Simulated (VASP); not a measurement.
Crystal: CaScC3.

```
Ca Sc C
1.0
     4.11293    0.00000    0.00000
     0.00000    4.11293    0.00000
     0.00000    0.00000    4.11293
Ca Sc C
1 1 3
Direct
  0.50000 0.50000 0.50000
  0.00000 0.00000 0.00000
  0.50000 0.00000 0.00000
  0.00000 0.50000 0.00000
  0.00000 0.00000 0.50000
```

The cell was generated, and may not be a known phase.

| Quantity | Value |
| --- | --- |
| Program | VASP 6.6.1 |
| Task | relaxation of cell and atoms |
| Functional | PBE |
| Potentials or basis | VASP PAW PBE potentials, release 64 (Ca_sv, Sc_sv, C) |
| Cutoff | 600 eV |
| k mesh | 4 × 4 × 4 |
| Occupations | gaussian, width 0.1 eV |
| Spin | no spin polarisation |

At the start: pressure 10.8 GPa; volume 13.92 Å³/atom.

**Question.** Where does the relaxation end?

**Answer.** Over 3 steps the energy falls by 49.8 meV/atom and the volume is 15.50 Å³/atom (+11.4 %); space group Pm-3m (No. 221, to 0.1 Å) before and after.

Step by step:
| step | energy change (eV) | largest force (eV/Å) | pressure (GPa) | volume (Å³) |
| --- | --- | --- | --- | --- |
| 1 | 0.0000 | 0.0000 | 10.76 | 69.58 |
| 2 | -0.2374 | 0.0000 | -1.93 | 79.41 |
| 3 | -0.2491 | 0.0000 | 0.00 | 77.51 |

Final structure:
```
Ca Sc C
1.0
     4.26372    0.00000    0.00000
     0.00000    4.26372    0.00000
     0.00000    0.00000    4.26372
Ca Sc C
1 1 3
Cartesian
  2.1319 2.1319 2.1319
  0.0000 0.0000 0.0000
  2.1319 0.0000 0.0000
  0.0000 2.1319 0.0000
  0.0000 0.0000 2.1319
```

Caveat: the k points lie up to 0.37 Å⁻¹ apart in the final cell, too coarse for converged energies and pressures of a metal; an odd number of electrons without spin polarisation forces a metal; a magnetic or distorted state may lie lower.

Run time: the PBE cell relaxation behind this (5 atoms in its input) took 73 s on one MPI rank of Intel Xeon 8481C. The command was `mpirun -np 1 vasp_std > vasp.out`. The host was shared with other jobs, which can slow a run.
